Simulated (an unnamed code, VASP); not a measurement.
Two plane-wave programs on Li2Ru

Contents of INCAR:

```
ALGO     = All            # electronic algorithm
EDIFF    = 1E-7           # SCF threshold, eV
EDIFFG   = -0.04          # ionic threshold
ENCUT    = 1000           # plane-wave cutoff, eV
GGA      = PE             # functional
GGA_COMPAT= False        
IBRION   = 2              # ionic algorithm
ISEARCH  = 1            
ISIF     = 3              # what is computed and relaxed
ISMEAR   = 0              # smearing method
KPAR     = 4            
LASPH    = True           # aspherical terms in the spheres
LCHARG   = False          # write CHGCAR
LREAL    = False          # projectors in reciprocal space
LWAVE    = False          # write WAVECAR
NELM     = 300            # most SCF steps
NELMIN   = 4            
NSW      = 90             # ionic steps
PREC     = Accurate       # precision mode
SIGMA    = 0.1            # smearing width, eV
```

KPOINTS

```
k-points
0
Gamma
  4 4 4
```

File POSCAR:

```
Li2Ru
1.0
    4.3804475451      0.0000000000      0.0000000000
    0.0000000000      4.3804475451      0.0000000000
    0.0000000000      0.0000000000      4.3804475451
Li Ru
4 2
Direct
    0.2500000000      0.2500000000      0.2500000000
    0.2500000000      0.7500000000      0.7500000000
    0.7500000000      0.7500000000      0.2500000000
    0.7500000000      0.2500000000      0.7500000000
    0.0000000000      0.0000000000      0.0000000000
    0.5000000000      0.5000000000      0.5000000000
```

Input for the unnamed code:

```yaml
crystal:
  lattice:
    - [4.3804475451, 0.0, 0.0]
    - [0.0, 4.3804475451, 0.0]
    - [0.0, 0.0, 4.3804475451]
  atoms:
    - { symbol: Li, position: [0.25, 0.25, 0.25] }
    - { symbol: Li, position: [0.25, 0.75, 0.75] }
    - { symbol: Li, position: [0.75, 0.75, 0.25] }
    - { symbol: Li, position: [0.75, 0.25, 0.75] }
    - { symbol: Ru, position: [0.0, 0.0, 0.0] }
    - { symbol: Ru, position: [0.5, 0.5, 0.5] }
basis:
  ecutwfc: 420
kpoints:
  mp_grid: { grid: [4, 4, 4] }
hamiltonian:
  xc: pbe
scf:
  occupations: { method: gaussian, width: 0.1 }
  lower_state_search: "off"
output:
  forces: true
  stress: true
  eigenvalues: true
relax:
  adjacent_minimum: "off"
  f_tol: 0.04
  max_steps: 70
  cell: { stress_tol: 0.4 }
```

Alike in both runs: task relaxation of cell and atoms; functional PBE; k mesh 4 × 4 × 4; occupations gaussian, width 0.1 eV; no spin polarisation.

```csv
,VASP,unnamed code
version,VASP 6.6.1,unnamed code
potentials or method,"VASP PAW PBE potentials, release 64 (Li_sv, Ru_pv)","scalar-relativistic, plane waves, PAW"
plane-wave cutoff (eV),1000,420
valence electrons in the cell,40,44
```

```tsv
	VASP	unnamed code	unnamed code less VASP
gap on the k mesh at the Fermi level, each at its own relaxed structure (eV)	none	none	-
relaxed volume (Å³/atom)	26.49	26.08	-0.405
relaxed length of the cell vector where the two differ most in proportion (Å)	5.417	5.389	-0.0278
```

A gap of «none» marks a metal or a gap that the smearing closes. VASP's potentials hold 40 valence electrons a cell and the unnamed code's 44, so a difference there can come from the potentials and not from the codes.

Noted on VASP's run: the volume moved by over 15 %.

Run times:

|  | unnamed code | VASP |
| --- | --- | --- |
| wall time | 20 s | not given |
| run on | 1 thread | 4 cores (one MPI rank each) |
| processor | Arm Neoverse V1 | Intel Xeon Platinum 8375C (Ice Lake) |
| launch command | `dft run input.yaml --threads 1 --pin off --max-ram 2560MiB --backend cpu --events-out ev --progress --plain --runs-dir out` | `mpirun -np 4 vasp_std > vasp.out` |

Each time is that of a single run on a host shared with other jobs, which can slow it. The unnamed code's time covers its whole relaxation, of 9 steps. The unnamed code was a development build.
